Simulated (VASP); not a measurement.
Write the native input for VASP 6.6.1 that does the following.

```yaml
Task: single point
Functional: PBE
Potentials_or_basis: VASP PAW PBE potentials, release 64 (Si, O)
Cutoff: 520 eV
k_mesh: 12 × 12 × 6
Occupations: gaussian, width 0.01 eV
Spin: no spin polarisation
Dipole_correction: no
Further_INCAR_settings: ALGO = Normal; EDIFF = 1e-07; NBANDS = 18
```

The structure of SiO lies in POSCAR:

```
SiO
1.0
    3.4390595822      0.0000000000      0.0000000000
   -1.7195297911      2.9783129633      0.0000000000
    0.0000000000      0.0000000000      6.8513612523
Si O
2 2
Direct
    0.3333333333      0.6666666667      0.2500000000
    0.6666666667      0.3333333333      0.7500000000
    0.3333333333      0.6666666667      0.7500000000
    0.6666666667      0.3333333333      0.2500000000
```

The input as run:

INCAR

```
SYSTEM = SiO
ALGO = Normal
EDIFF = 1E-7
ENCUT = 520
GGA = PE
ISIF = 2
ISMEAR = 0
LASPH = .TRUE.
LCHARG = .TRUE.
LELF = .TRUE.
LREAL = .FALSE.
LVHAR = .TRUE.
LWAVE = .FALSE.
NBANDS = 18
NELM = 60
PREC = Accurate
SIGMA = 0.01
```

KPOINTS

```
k-points
0
G
  12 12 6
  0 0 0
```

Potentials or basis: VASP PAW PBE potentials, release 64 (Si, O).

Run with:

```console
$ cat potpaw_PBE.64/Si/POTCAR potpaw_PBE.64/O/POTCAR > POTCAR
$ mpirun -np 1 vasp_std > vasp.out
```

Results of the run:

```yaml
Pressure: 0.1 GPa
Band_gap_on_the_k_mesh: 0.11 eV (least direct gap 0.21 eV)
```

Wall time 49 s on 1 thread of Intel(R) Xeon(R) 6975P-C (Granite Rapids), with other jobs on the host, peak memory 0.23 GiB.
